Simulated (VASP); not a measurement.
# ScCuSbO (P1) in VASP: single point with r2SCAN

Aim: the single point of ScCuSbO with r2SCAN.

Program: VASP 6.6.1. These are calculated values, not measurements. Logs are shortened: lines on timing, memory, paths and dates and some standing lists are left out, and cuts for length are marked.

## (1) The cell of the first run

The typed cell holds 8 atoms: a = 3.898 Å, b = 3.996 Å, c = 8.365 Å, α = 90.93°, β = 89.14°, γ = 90.28°.

## (2) Single point, r2SCAN, collinear spin, zero start

File POSCAR:

```
ScCuSbO
1.0
    3.8977700000     -0.0095840000      0.0288960000
   -0.0095840000      3.9962260000     -0.0318060000
    0.0627140000     -0.0690280000      8.3641750000
Sc Cu Sb O
2 2 2 2
Direct
    0.2798390000      0.2547850000      0.6570730000
    0.7378890000      0.7133270000      0.3029920000
    0.7238300000      0.2295960000      0.9991960000
    0.2599150000      0.7586180000      0.9951880000
    0.2506960000      0.2350700000      0.2075220000
    0.7395590000      0.7578460000      0.8132730000
    0.7474770000      0.2564130000      0.4924800000
    0.2289770000      0.7337320000      0.4892950000
```

File INCAR.step1:

```
SYSTEM = ScCuSbO
PREC = Accurate
ENCUT = 520
ISMEAR = -5
SIGMA = 0.1
LREAL = .False.
LASPH = .True.
NELM = 150
ISPIN = 2
MAGMOM = 0 0 0 0 0 0 0 0
LMAXMIX = 4
NBANDS = 47
GGA = PE
ALGO = Normal
EDIFF = 1E-4
LWAVE = .True.
LCHARG = .False.
```

File INCAR.step2:

```
SYSTEM = ScCuSbO
PREC = Accurate
ENCUT = 520
EDIFF = 1E-7
ISMEAR = -1
SIGMA = 0.1
LREAL = .False.
LASPH = .True.
NELM = 150
ALGO = Normal
ISIF = 2
LWAVE = .False.
LCHARG = .False.
ISPIN = 2
MAGMOM = 0 0 0 0 0 0 0 0
LORBIT = 10
LMAXMIX = 4
METAGGA = R2SCAN
LMIXTAU = .True.
NBANDS = 47
ISTART = 1
```

File KPOINTS:

```
Automatic mesh
0
Gamma
  5 5 2
  0.5 0 0
```

Potentials or basis: VASP PAW PBE potentials, release 64 (Sc_sv, Cu, Sb, O).

On the command line:

```
cat potpaw_PBE.64/Sc_sv/POTCAR potpaw_PBE.64/Cu/POTCAR potpaw_PBE.64/Sb/POTCAR potpaw_PBE.64/O/POTCAR > POTCAR
cp INCAR.step1 INCAR
mpirun -np 1 vasp_std > vasp.out
cp INCAR.step2 INCAR
mpirun -np 1 vasp_std > vasp.out
```

OUTCAR:

```text
SYSTEM = ScCuSbO
   PREC = Accurate
   ENCUT = 520
   EDIFF = 1E-7
   ISMEAR = -1
   LREAL = .False.
   LASPH = .True.
   NELM = 150
   ISIF = 2
   ISPIN = 2
   LORBIT = 10
   METAGGA = R2SCAN
   ISTART = 1

 ion  position               nearest neighbor table
   1  0.280  0.255  0.657-   7 2.27   8 2.40   8 2.50   7 2.51   6 2.98   6 3.01   6 3.17   6 3.17

   2  0.738  0.713  0.303-   7 2.44   8 2.49   8 2.51   7 2.67   5 2.80   5 2.87   5 2.95   5 2.99

   3  0.724  0.230  0.999-   6 2.42   5 2.52   4 2.60   6 2.64   5 2.71   4 2.79
   4  0.260  0.759  0.995-   6 2.39   6 2.55   5 2.58   3 2.60   5 2.77   3 2.79
   5  0.251  0.235  0.208-   3 2.52   4 2.58   3 2.71   4 2.77   2 2.80   2 2.87   2 2.95   2 2.99

   6  0.740  0.758  0.813-   4 2.39   3 2.42   4 2.55   3 2.64   1 2.98   1 3.01   1 3.17   1 3.17

   7  0.747  0.256  0.492-   1 2.27   2 2.44   1 2.51   2 2.67
   8  0.229  0.734  0.489-   1 2.40   2 2.49   1 2.50   2 2.51

  LATTYP: Found a triclinic cell.
 ALAT       =     3.9963640622
 B/A-ratio  =     1.3934616931
 C/A-ratio  =     2.0930763073
 COS(alpha) =     0.0011954617
 COS(beta)  =     0.0162282382
 COS(gamma) =     0.7141964125

  Lattice vectors:

 A1 = (  -0.0095840000,   3.9962260000,  -0.0318060000)
 A2 = (   3.8881860000,   3.9866420000,  -0.0029100000)
 A3 = (  -0.0627140000,   0.0690280000,  -8.3641750000)

Analysis of symmetry for initial positions (statically):
=====================================================================
 Subroutine PRICEL returns:
 Original cell was already a primitive cell.

 Routine SETGRP: Setting up the symmetry group for a
 triclinic supercell.

 Subroutine GETGRP returns: Found  1 space group operations
 (whereof  1 operations were pure point group operations)
 out of a pool of  2 trial point group operations.

The static configuration has the point symmetry C_1 .

Analysis of symmetry for dynamics (positions and initial velocities):
=====================================================================
 Subroutine PRICEL returns:
 Original cell was already a primitive cell.

 Routine SETGRP: Setting up the symmetry group for a
 triclinic supercell.

 Subroutine GETGRP returns: Found  1 space group operations
 (whereof  1 operations were pure point group operations)
 out of a pool of  2 trial point group operations.

The dynamic configuration has the point symmetry C_1 .

Analysis of structural, dynamic, and magnetic symmetry:
=====================================================================
 Subroutine PRICEL returns:
 Original cell was already a primitive cell.

 Routine SETGRP: Setting up the symmetry group for a
 triclinic supercell.

 Subroutine GETGRP returns: Found  1 space group operations
 (whereof  1 operations were pure point group operations)
 out of a pool of  2 trial point group operations.

The overall configuration has the point symmetry C_1 .

 Subroutine INISYM returns: Found  1 space group operations
 (whereof  1 operations are pure point group operations),
 and found     1 'primitive' translations

----------------------------------------------------------------------------------------

                                     Primitive cell

  volume of cell :     130.2670

  direct lattice vectors                    reciprocal lattice vectors
     3.897770000 -0.009584000  0.028896000     0.256572655  0.000600057 -0.001918812
    -0.009584000  3.996226000 -0.031806000     0.000600057  0.250253939  0.002060801
     0.062714000 -0.069028000  8.364175000    -0.000884108  0.000949554  0.119571983

  length of vectors
     3.897888891  3.996364062  8.364694934     0.256580531  0.250263143  0.119579022

  position of ions in fractional coordinates (direct lattice)
     0.279839000  0.254785000  0.657073000
     0.737889000  0.713327000  0.302992000
     0.723830000  0.229596000  0.999196000
     0.259915000  0.758618000  0.995188000
     0.250696000  0.235070000  0.207522000
     0.739559000  0.757846000  0.813273000
     0.747477000  0.256413000  0.492480000
     0.228977000  0.733732000  0.489295000

  ion indices of the primitive-cell ions
   primitive index   ion index
                 1           1
                 2           2
                 3           3
                 4           4
                 5           5
                 6           6
                 7           7
                 8           8

----------------------------------------------------------------------------------------

 KPOINTS: Automatic mesh

Automatic generation of k-mesh.
 Grid dimensions read from file:
 generate k-points for:    5    5    2

 Generating k-lattice:

  Cartesian coordinates                     Fractional coordinates (reciprocal lattice)
     0.051314531  0.000120011 -0.000383762     0.200000000 -0.000000000  0.000000000
     0.000120011  0.050050788  0.000412160     0.000000000  0.200000000  0.000000000
    -0.000442054  0.000474777  0.059785992     0.000000000  0.000000000  0.500000000

  Length of vectors
     0.051316106  0.050052629  0.059789511

  Shift w.r.t. Gamma in fractional coordinates (k-lattice)
     0.500000000  0.000000000  0.000000000

 Subroutine IBZKPT returns following result:
 ===========================================

 Found     26 irreducible k-points:

 Following reciprocal coordinates:
            Coordinates               Weight
  0.100000  0.000000  0.000000      2.000000
  0.300000 -0.000000  0.000000      2.000000
  0.500000 -0.000000  0.000000      1.000000
  0.100000  0.200000  0.000000      2.000000
  0.300000  0.200000 -0.000000      2.000000
  0.500000  0.200000  0.000000      2.000000
[... 16 lines left out ...]
  0.300000  0.400000  0.500000      2.000000
  0.500000  0.400000  0.500000      2.000000
 [... further k-points ...]
   k-points           NKPTS =     26   k-points in BZ     NKDIM =     26   number of bands    NBANDS=     47
   number of dos      NEDOS =    301   number of ions     NIONS =      8
   total plane-waves  NPLWV =  57600
   dimension x,y,z NGX =    30 NGY =   30 NGZ =   64
   dimension x,y,z NGXF=    60 NGYF=   60 NGZF=  128
   ions per type =               2   2   2   2
   NGX,Y,Z   is equivalent  to a cutoff of  12.80, 12.48, 12.72 a.u.
   NGXF,Y,Z  is equivalent  to a cutoff of  25.59, 24.96, 25.44 a.u.
 SYSTEM =  ScCuSbO
   PREC   = accura    normal or accurate (medium, high low for compatibility)
   ISTART =      1    job   : 0-new  1-cont  2-samecut
   ICHARG =      0    charge: 1-file 2-atom 10-const
   ISPIN  =      2    spin polarized calculation?
   LNONCOLLINEAR =      F non collinear calculations
   LSORBIT =      F    spin-orbit coupling
   LASPH  =      T    aspherical Exc in radial PAW
   ENCUT  =  520.0 eV  38.22 Ry    6.18 a.u.   7.25  7.43 15.55*2*pi/ulx,y,z
   NELM   =    150;   NELMIN=  2; NELMDL=  0     # of ELM steps
   EDIFF  = 0.1E-06   stopping-criterion for ELM
   LREAL  =      F    real-space projection
   EDIFFG = 0.1E-05   stopping-criterion for IOM
   NSW    =      0    number of steps for IOM
   IBRION =     -1    ionic relax: 0-MD 1-quasi-New 2-CG
   NFREE  =      0    steps in history (QN), initial steepest desc. (CG)
   ISIF   =      2    stress and relaxation
   ISYM   =      2    0-nonsym 1-usesym 2-fastsym
   POTIM  = 0.5000    time-step for ionic-motion
   TEBEG  =    0.0;   TEEND  =   0.0 temperature during run
   PSTRESS=    0.0 pullay stress
   NELECT =      66.0000    total number of electrons
   NUPDOWN=      -1.0000    fix difference up-down
   EMIN   =  10.00;   EMAX   =-10.00  energy-range for DOS
   EFERMI =   0.00;   METHOD = LEGACY
   ISMEAR =    -1;   SIGMA  =   0.10  broadening in eV -4-tet -1-fermi 0-gaus
   EFERMI_NEDOS =   21; number of points for ismear=-14 and -15
   IALGO  =     38    algorithm
   IMIX   =      4    mixing-type and parameters
     AMIX     =   0.40;   BMIX     =  1.00
     AMIX_MAG =   1.60;   BMIX_MAG =  1.00
  volume/ion in A,a.u.               =      16.28       109.89
  Fermi-wavevector in a.u.,A,eV,Ry     =   1.305103  2.466287 23.174713  1.703293
  Thomas-Fermi vector in A             =   2.435994
   LORBIT       =     10    0 simple, 1 ext, 2 COOP (PROOUT), +10 PAW based schemes
   METAGGA = R2SCAN    functional components
   LHFCALC =     F    Hartree Fock is set to
   AEXX    =    0.0000 exact exchange contribution
   IVDW    =     0    specifies the selected vdW correction
   LEPSILON=     F    determine dielectric tensor
   LRPA    =     F    only Hartree local field effects (RPA)
 spin polarized calculation
  energy-cutoff  :      520.00
  volume of cell :      130.27
 maximum number of plane-waves:      3533
 NGX is ok and might be reduce to    30
   NGX = 15   NGY = 15   NGZ = 31

 number of electron      66.0000000 magnetization       0.0000004

 number of electron      66.0000000 magnetization      -0.0000001

 Free energy of the ion-electron system (eV)
  ---------------------------------------------------
  ext. energy  EPLUGINS =         0.00000000
  ---------------------------------------------------
  free energy    TOTEN  =      -116.16926338 eV

  energy without entropy =     -116.06284107  energy(sigma->0) =     -116.11605222

 E-fermi :   6.4314     XC(G=0): -11.6486

 val. band max:        6.4307687434   @ k =   0.1000   0.2000   0.5000
 cond. band min:       6.4317553133   @ k =  -0.1000   0.2000   0.5000
 fundamental gap:      0.0009865700
 Fermi energy:         6.4313804620

 spin component 1

 k-point     1 :       0.1000    0.0000    0.0000
  band No.  band energies     occupation
      1     -45.5872      1.00000
      2     -45.4585      1.00000
      3     -23.2081      1.00000
      4     -23.1783      1.00000
      5     -23.1561      1.00000
      6     -23.1114      1.00000
[... 37 lines left out ...]
     44      10.4222      0.00000
     45      10.7475      0.00000
[... 1063 lines left out ...]
      5     -23.1816      1.00000
      6     -23.1354      1.00000
[... 37 lines left out ...]
     44      10.3383      0.00000
     45      10.4603      0.00000

 [... further k-points ...]

 spin component 2

 k-point     1 :       0.1000    0.0000    0.0000
  band No.  band energies     occupation
      1     -45.5872      1.00000
      2     -45.4585      1.00000
      3     -23.2081      1.00000
      4     -23.1783      1.00000
      5     -23.1561      1.00000
      6     -23.1114      1.00000
[... 37 lines left out ...]
     44      10.4222      0.00000
     45      10.7475      0.00000
[... 1063 lines left out ...]
      5     -23.1816      1.00000
      6     -23.1354      1.00000
[... 37 lines left out ...]
     44      10.3383      0.00000
     45      10.4603      0.00000

 [... further k-points ...]

 [bands above 45 left out]

------------------------ aborting loop because EDIFF is reached ----------------------------------------

  FORCE on cell =-STRESS in cart. coord.  units (eV):
  Direction    XX          YY          ZZ          XY          YZ          ZX
  --------------------------------------------------------------------------------------
  -------------------------------------------------------------------------------------
  Total        0.4736198     -0.7353972     -9.8219378      0.5568812      2.8677422     -1.5700506
  in kB        5.8251373     -9.0447858   -120.8018279      6.8491849     35.2708916    -19.3103429
  external PRESSURE =     -41.3404922 kB  Pullay stress =       0.0000000 kB

 VOLUME and BASIS-vectors are now :
 -----------------------------------------------------------------------------
  energy-cutoff  :      520.00
  volume of cell :      130.27
      direct lattice vectors                 reciprocal lattice vectors
     3.897770000 -0.009584000  0.028896000     0.256572655  0.000600057 -0.001918812
    -0.009584000  3.996226000 -0.031806000     0.000600057  0.250253939  0.002060801
     0.062714000 -0.069028000  8.364175000    -0.000884108  0.000949554  0.119571983

 POSITION                                       TOTAL-FORCE (eV/Angst)
 -----------------------------------------------------------------------------------
      1.12951      0.97014      5.49586        -0.150800      0.138000     -5.082997
      2.88829      2.82263      2.53291         0.306613      0.408478      5.013074
      2.88179      0.84161      8.37106         0.564153      0.896403      0.341404
      1.06823      2.96042      8.30731        -0.937880     -0.445345      0.893430
      0.98792      0.92267      1.73552        -0.746246     -0.252089     -0.330757
      2.92637      2.96530      6.79962         1.181908     -0.818163     -1.351372
      2.94192      0.98353      4.13263        -0.647624     -0.044274      0.389059
      0.91615      2.89619      4.07583         0.429877      0.116990      0.128160
 -----------------------------------------------------------------------------------
    total drift:                               -0.000866      0.012155      0.000214

  FREE ENERGIE OF THE ION-ELECTRON SYSTEM (eV)
  ---------------------------------------------------
  free  energy   TOTEN  =      -116.1692633801 eV

  energy  without entropy=     -116.0628410671  energy(sigma->0) =     -116.11605222

 total charge

# of ion       s       p       d       tot
------------------------------------------
    1        2.140   6.090   0.864   9.095
    2        2.144   6.106   0.935   9.185
    3        0.440   0.447   9.210  10.097
    4        0.444   0.452   9.210  10.106
    5        1.140   1.362   0.050   2.552
    6        1.122   1.401   0.057   2.580
    7        1.575   3.325   0.000   4.900
    8        1.575   3.316   0.000   4.890
--------------------------------------------------
tot         10.579  22.499  20.326  53.405

 magnetization (x)

# of ion       s       p       d       tot
------------------------------------------
    1        0.000  -0.000  -0.000  -0.000
    2       -0.000  -0.000   0.000   0.000
    3       -0.000   0.000   0.000   0.000
    4        0.000   0.000  -0.000  -0.000
    5        0.000   0.000   0.000   0.000
    6        0.000   0.000   0.000   0.000
    7       -0.000  -0.000   0.000  -0.000
    8       -0.000  -0.000   0.000  -0.000
--------------------------------------------------
tot         -0.000  -0.000   0.000  -0.000
```

It took 12 min on 1 thread of Intel Xeon 6975P-C (Granite Rapids), shared host; peak memory 0.46 GiB.

Results:

| Quantity | Value |
| --- | --- |
| Free energy | -116.1693 eV |
| Pressure | -4.1 GPa |
| Largest force | 5.087 eV/Å |
| Band gap on the k mesh | zero (filled and empty bands overlap) |
| Net moment | 0.00 μB per cell |
| Valence electrons inside the program's atomic spheres | Sc 9.10, 9.19; Cu 10.10, 10.11; Sb 2.55, 2.58; O 4.90, 4.89 |

Forces on the atoms (eV/Å):
```
Sc  -0.151  0.138 -5.083
Sc   0.307  0.408  5.013
Cu   0.564  0.896  0.341
Cu  -0.938 -0.445  0.893
Sb  -0.746 -0.252 -0.331
Sb   1.182 -0.818 -1.351
O   -0.648 -0.044  0.389
O    0.430  0.117  0.128
```

Caveat: the k points lie up to 0.38 Å⁻¹ apart, too coarse for converged energies and pressures of a metal; the PAW data sets were made with another functional, which shifts forces and pressure a little; spin-orbit coupling is left out, which moves the levels of the heavy elements.
